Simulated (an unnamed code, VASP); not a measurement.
**ZnO in VASP and in the unnamed code**

```
CELL_PARAMETERS angstrom
3.24940 0.00000 0.00000
-1.62470 2.81406 0.00000
0.00000 0.00000 5.20380
ATOMIC_POSITIONS crystal
Zn 0.33333 0.66667 0.00000
Zn 0.66667 0.33333 0.50000
O 0.33333 0.66667 0.38210
O 0.66667 0.33333 0.88210
```

Alike in both runs: task single point; functional LDA; k mesh 6 × 6 × 4; occupations gaussian, width 0.1 eV; no spin polarisation.

|  | VASP | unnamed code |
| --- | --- | --- |
| version | VASP 6.6.1 | unnamed code |
| potentials or method | VASP PAW LDA potentials, release 64 (Zn, O), cutoff 600 eV | scalar-relativistic, plane waves, PAW |
| valence electrons in the cell | 36 | 36 |

The unnamed code gave:

| Item | Value |
| --- | --- |
| gap on the k mesh at the Fermi level (eV) | 0.73 |
| least direct gap on the mesh (eV) | 0.73 |
| pressure (GPa) | -7.0 |
| traceless stress, the component that is largest in VASP (GPa) | 0.41 |
| rms of the force components (eV/Å) | 0.023 |

**Question.** Which values does VASP return?

**Answer.** gap on the k mesh at the Fermi level (eV): 0.74; least direct gap on the mesh (eV): 0.74; pressure (GPa): -6.3; traceless stress, the component that is largest in VASP (GPa): 0.39; rms of the force components (eV/Å): 0.023.

LDA's correlation is that of Perdew and Zunger in VASP and of Perdew and Wang (1992) in the unnamed code. Atom by atom the forces differ by 0.001 eV/Å (rms over components).

How long it took:

|  | VASP | unnamed code |
| --- | --- | --- |
| wall time | not given | 1.6 s |
| run on | 1 core | 4 threads |
| processor | Intel Xeon Platinum 8488C (Sapphire Rapids) | Arm Neoverse N1 |
| launch command | `mpirun -np 1 vasp_std > vasp.out` | `dft run input.yaml --threads 4 --pin off --max-ram 12288MiB --backend cpu --events-out ev --progress --plain --runs-dir out` |

Each time is that of a single run on a host shared with other jobs, which can slow it. A run may also have computed things that aren't shown. The unnamed code was a development build. These times show the scale of the cost.
